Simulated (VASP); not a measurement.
# HgSe (Cm) in VASP: single point with rpbe exchange, lyp correlation

Aim: the single point of HgSe with rpbe exchange, lyp correlation.

Program: VASP 6.6.1. These are calculated values, not measurements. Logs are shortened: lines on timing, memory, paths and dates and some standing lists are left out, and cuts for length are marked.

### Step 1. The cell of the first run

The typed cell holds 2 atoms: a = 4.298 Å, b = 4.298 Å, c = 4.298 Å, α = 60.00°, β = 60.00°, γ = 60.00°.

### Step 2. Single point, rpbe exchange, lyp correlation (atoms moved at random)

Contents of INCAR:

```
ALGO = Normal
EDIFF = 1E-6
ENCUT = 500
GGA = LIBXC
GGA_COMPAT = F
ISIF = 2
ISMEAR = -1
LASPH = T
LCHARG = F
LIBXC1 = GGA_X_RPBE
LIBXC2 = GGA_C_LYP
LREAL = F
LWAVE = F
NBANDS = 16
NELM = 120
PREC = Accurate
SIGMA = 0.05
```

Contents of KPOINTS:

```
k-points
0
Gamma
  6 6 6
```

Contents of POSCAR:

```
HgSe
1.0
    0.0000000000      3.0390000000      3.0390000000
    3.0390000000      0.0000000000      3.0390000000
    3.0390000000      3.0390000000      0.0000000000
Hg Se
1 1
Direct
   -0.0006684234     -0.0058082795     -0.0085996383
    0.7493184234      0.7443342795      0.7412556383
```

Potentials or basis: VASP PAW PBE potentials, release 64 (Hg, Se).

Command:

```console
$ cat potpaw_PBE.64/Hg/POTCAR potpaw_PBE.64/Se/POTCAR > POTCAR
$ mpirun -np 1 vasp_std > vasp.out
```

OUTCAR:

```text
EDIFF = 1E-6
   ENCUT = 500
   GGA = LIBXC
   ISIF = 2
   ISMEAR = -1
   LASPH = T
   LREAL = F
   NELM = 120
   PREC = Accurate

 ion  position               nearest neighbor table
   1  0.999  0.994  0.991-   2 2.63   2 2.63   2 2.63   2 2.63
   2  0.749  0.744  0.741-   1 2.63   1 2.63   1 2.63   1 2.63

  LATTYP: Found a face centered cubic cell.
 ALAT       =     6.0780000000

  Lattice vectors:

 A1 = (   0.0000000000,   3.0390000000,   3.0390000000)
 A2 = (   3.0390000000,   0.0000000000,   3.0390000000)
 A3 = (   3.0390000000,   3.0390000000,   0.0000000000)

Analysis of symmetry for initial positions (statically):
=====================================================================
 Subroutine PRICEL returns:
 Original cell was already a primitive cell.

 Routine SETGRP: Setting up the symmetry group for a
 face centered cubic supercell.

 Subroutine GETGRP returns: Found  1 space group operations
 (whereof  1 operations were pure point group operations)
 out of a pool of 48 trial point group operations.

The static configuration has the point symmetry C_1 .

Analysis of symmetry for dynamics (positions and initial velocities):
=====================================================================
 Subroutine PRICEL returns:
 Original cell was already a primitive cell.

 Routine SETGRP: Setting up the symmetry group for a
 face centered cubic supercell.

 Subroutine GETGRP returns: Found  1 space group operations
 (whereof  1 operations were pure point group operations)
 out of a pool of 48 trial point group operations.

The dynamic configuration has the point symmetry C_1 .

 Subroutine INISYM returns: Found  1 space group operations
 (whereof  1 operations are pure point group operations),
 and found     1 'primitive' translations

----------------------------------------------------------------------------------------

                                     Primitive cell

  volume of cell :      56.1335

  direct lattice vectors                    reciprocal lattice vectors
     0.000000000  3.039000000  3.039000000    -0.164527805  0.164527805  0.164527805
     3.039000000  0.000000000  3.039000000     0.164527805 -0.164527805  0.164527805
     3.039000000  3.039000000  0.000000000     0.164527805  0.164527805 -0.164527805

  length of vectors
     4.297795016  4.297795016  4.297795016     0.284970518  0.284970518  0.284970518

  position of ions in fractional coordinates (direct lattice)
     0.999331577  0.994191720  0.991400362
     0.749318423  0.744334280  0.741255638

  ion indices of the primitive-cell ions
   primitive index   ion index
                 1           1
                 2           2

----------------------------------------------------------------------------------------

 KPOINTS: k-points

Automatic generation of k-mesh.
 Grid dimensions read from file:
 generate k-points for:    6    6    6

 Generating k-lattice:

  Cartesian coordinates                     Fractional coordinates (reciprocal lattice)
    -0.027421301  0.027421301  0.027421301     0.166666667  0.000000000  0.000000000
     0.027421301 -0.027421301  0.027421301     0.000000000  0.166666667  0.000000000
     0.027421301  0.027421301 -0.027421301     0.000000000  0.000000000  0.166666667

  Length of vectors
     0.047495086  0.047495086  0.047495086

  Shift w.r.t. Gamma in fractional coordinates (k-lattice)
     0.000000000  0.000000000  0.000000000

 Subroutine IBZKPT returns following result:
 ===========================================

 Found    112 irreducible k-points:

 Following reciprocal coordinates:
            Coordinates               Weight
  0.000000  0.000000  0.000000      1.000000
  0.166667  0.000000  0.000000      2.000000
  0.000000  0.166667  0.000000      2.000000
  0.000000  0.000000  0.166667      2.000000
  0.166667  0.166667  0.166667      2.000000
  0.333333  0.000000  0.000000      2.000000
[... 16 lines left out ...]
  0.166667 -0.166667 -0.166667      2.000000
  0.333333  0.333333  0.166667      2.000000
 [... further k-points ...]
   k-points           NKPTS =    112   k-points in BZ     NKDIM =    112   number of bands    NBANDS=     16
   number of dos      NEDOS =    301   number of ions     NIONS =      2
   total plane-waves  NPLWV =  32768
   dimension x,y,z NGX =    32 NGY =   32 NGZ =   32
   dimension x,y,z NGXF=    64 NGYF=   64 NGZF=   64
   ions per type =               1   1
   NGX,Y,Z   is equivalent  to a cutoff of  12.38, 12.38, 12.38 a.u.
   NGXF,Y,Z  is equivalent  to a cutoff of  24.76, 24.76, 24.76 a.u.
 SYSTEM =  unknown system
   PREC   = accura    normal or accurate (medium, high low for compatibility)
   ISTART =      0    job   : 0-new  1-cont  2-samecut
   ICHARG =      2    charge: 1-file 2-atom 10-const
   ISPIN  =      1    spin polarized calculation?
   LNONCOLLINEAR =      F non collinear calculations
   LSORBIT =      F    spin-orbit coupling
   LASPH  =      T    aspherical Exc in radial PAW
   ENCUT  =  500.0 eV  36.75 Ry    6.06 a.u.   7.84  7.84  7.84*2*pi/ulx,y,z
   NELM   =    120;   NELMIN=  2; NELMDL= -5     # of ELM steps
   EDIFF  = 0.1E-05   stopping-criterion for ELM
   LREAL  =      F    real-space projection
   EDIFFG = 0.1E-04   stopping-criterion for IOM
   NSW    =      0    number of steps for IOM
   IBRION =     -1    ionic relax: 0-MD 1-quasi-New 2-CG
   NFREE  =      0    steps in history (QN), initial steepest desc. (CG)
   ISIF   =      2    stress and relaxation
   ISYM   =      2    0-nonsym 1-usesym 2-fastsym
   POTIM  = 0.5000    time-step for ionic-motion
   TEBEG  =    0.0;   TEEND  =   0.0 temperature during run
   PSTRESS=    0.0 pullay stress
   NELECT =      18.0000    total number of electrons
   NUPDOWN=      -1.0000    fix difference up-down
   EMIN   =  10.00;   EMAX   =-10.00  energy-range for DOS
   EFERMI =   0.00;   METHOD = LEGACY
   ISMEAR =    -1;   SIGMA  =   0.05  broadening in eV -4-tet -1-fermi 0-gaus
   EFERMI_NEDOS =   21; number of points for ismear=-14 and -15
   IALGO  =     38    algorithm
   IMIX   =      4    mixing-type and parameters
     AMIX     =   0.40;   BMIX     =  1.00
     AMIX_MAG =   1.60;   BMIX_MAG =  1.00
  volume/ion in A,a.u.               =      28.07       189.40
  Fermi-wavevector in a.u.,A,eV,Ry     =   1.120534  2.117502 17.083421  1.255596
  Thomas-Fermi vector in A             =   2.257181
   LORBIT       =      0    0 simple, 1 ext, 2 COOP (PROOUT), +10 PAW based schemes
   GGA     = LIBXC    functional components
   LHFCALC =     F    Hartree Fock is set to
   AEXX    =    0.0000 exact exchange contribution
   IVDW    =     0    specifies the selected vdW correction
   LEPSILON=     F    determine dielectric tensor
   LRPA    =     F    only Hartree local field effects (RPA)
 non-spin polarized calculation
  energy-cutoff  :      500.00
  volume of cell :       56.13
 maximum number of plane-waves:      1458
   NGX = 15   NGY = 15   NGZ = 15

 number of electron      18.0000001 magnetization

 Free energy of the ion-electron system (eV)
  ---------------------------------------------------
  ext. energy  EPLUGINS =         0.00000000
  ---------------------------------------------------
  free energy    TOTEN  =        -2.46310003 eV

  energy without entropy =       -2.46209829  energy(sigma->0) =       -2.46259916

 E-fermi :   2.3556     XC(G=0):  -8.3330

 val. band max:        2.3179480519   @ k =   0.0000   0.0000   0.0000
 cond. band min:       3.1676162677   @ k =   0.0000   0.1667   0.0000
 fundamental gap:      0.8496682158
 Fermi energy:         2.3555989000

 k-point     1 :       0.0000    0.0000    0.0000
  band No.  band energies     occupation
      1     -11.1588      2.00000
      2      -4.8714      2.00000
      3      -4.8707      2.00000
      4      -4.8700      2.00000
      5      -4.1372      2.00000
      6      -4.1372      2.00000
[... 8 lines left out ...]
     15      13.7584      0.00000
     16      13.7584      0.00000

 k-point     2 :       0.1667    0.0000    0.0000
  band No.  band energies     occupation
      1     -11.0467      2.00000
      2      -4.8201      2.00000
      3      -4.8192      2.00000
      4      -4.8087      2.00000
      5      -4.1395      2.00000
      6      -4.1395      2.00000
[... 8 lines left out ...]
     15      12.7569      0.00000
     16      12.7569      0.00000

 k-point     3 :       0.0000    0.1667    0.0000
  band No.  band energies     occupation
      1     -11.0468      2.00000
      2      -4.8204      2.00000
      3      -4.8198      2.00000
      4      -4.8080      2.00000
      5      -4.1395      2.00000
      6      -4.1395      2.00000
[... 8 lines left out ...]
     15      12.7570      0.00000
     16      12.7570      0.00000

 k-point     4 :       0.0000    0.0000    0.1667
  band No.  band energies     occupation
      1     -11.0467      2.00000
      2      -4.8196      2.00000
      3      -4.8190      2.00000
      4      -4.8093      2.00000
      5      -4.1396      2.00000
      6      -4.1395      2.00000
[... 8 lines left out ...]
     15      12.7567      0.00000
     16      12.7568      0.00000
[... 324 lines left out ...]
 k-point    22 :       0.1667    0.3333    0.0000
  band No.  band energies     occupation
      1     -10.8148      2.00000
      2      -4.7637      2.00000
      3      -4.6631      2.00000
      4      -4.5881      2.00000
      5      -4.1580      2.00000
      6      -4.0849      2.00000
[... 8 lines left out ...]
     15      13.8451      0.00000
     16      14.0102      0.00000

 k-point    23 :       0.1667   -0.1667   -0.1667
  band No.  band energies     occupation
      1     -10.8147      2.00000
      2      -4.7633      2.00000
      3      -4.6625      2.00000
      4      -4.5887      2.00000
      5      -4.1581      2.00000
      6      -4.0849      2.00000
[... 8 lines left out ...]
     15      13.8451      0.00000
     16      14.0104      0.00000

 k-point    24 :       0.3333    0.3333    0.1667
  band No.  band energies     occupation
      1     -10.8148      2.00000
      2      -4.7636      2.00000
      3      -4.6623      2.00000
      4      -4.5889      2.00000
      5      -4.1581      2.00000
      6      -4.0849      2.00000
[... 8 lines left out ...]
     15      13.8454      0.00000
     16      14.0105      0.00000

 [... further k-points ...]

------------------------ aborting loop because EDIFF is reached ----------------------------------------

  FORCE on cell =-STRESS in cart. coord.  units (eV):
  Direction    XX          YY          ZZ          XY          YZ          ZX
  --------------------------------------------------------------------------------------
  -------------------------------------------------------------------------------------
  Total        3.7992922      3.7992099      3.7992107      0.0031939     -0.0001308     -0.0038984
  in kB      108.4404191    108.4380679    108.4380921      0.0911623     -0.0037336     -0.1112699
  external PRESSURE =     108.4388597 kB  Pullay stress =       0.0000000 kB

 VOLUME and BASIS-vectors are now :
 -----------------------------------------------------------------------------
  energy-cutoff  :      500.00
  volume of cell :       56.13
      direct lattice vectors                 reciprocal lattice vectors
     0.000000000  3.039000000  3.039000000    -0.164527805  0.164527805  0.164527805
     3.039000000  0.000000000  3.039000000     0.164527805 -0.164527805  0.164527805
     3.039000000  3.039000000  0.000000000     0.164527805  0.164527805 -0.164527805

 POSITION                                       TOTAL-FORCE (eV/Angst)
 -----------------------------------------------------------------------------------
      6.03421      6.04983      6.05832        -0.000012     -0.002099      0.001723
      4.51471      4.52985      4.53921         0.000012      0.002099     -0.001723
 -----------------------------------------------------------------------------------
    total drift:                                0.000017     -0.000055      0.000061

  FREE ENERGIE OF THE ION-ELECTRON SYSTEM (eV)
  ---------------------------------------------------
  free  energy   TOTEN  =        -2.4631000344 eV

  energy  without entropy=       -2.4620982914  energy(sigma->0) =       -2.46259916
```

Wall time 2.2 min (1 thread of Intel Xeon 8259CL, shared host); peak memory 0.25 GiB.

What came out:

```
Free energy            : -2.4631 eV
Pressure               : 10.8 GPa
Band gap on the k mesh : zero (filled and empty bands touch)
```

Forces on the atoms (eV/Å):
```
Hg   0.000 -0.002  0.002
Se   0.000  0.002 -0.002
```

Caveat: the cell differs from its parent crystal (atoms moved at random); the cell stands under pressure; semilocal functionals underestimate gaps, and a narrow one can read as zero; the PAW data sets were made with another functional, which shifts forces and pressure a little; spin-orbit coupling is left out, which moves the levels of the heavy elements.

The gap in the log of VASP goes by the Fermi energy; the results here count the filled bands.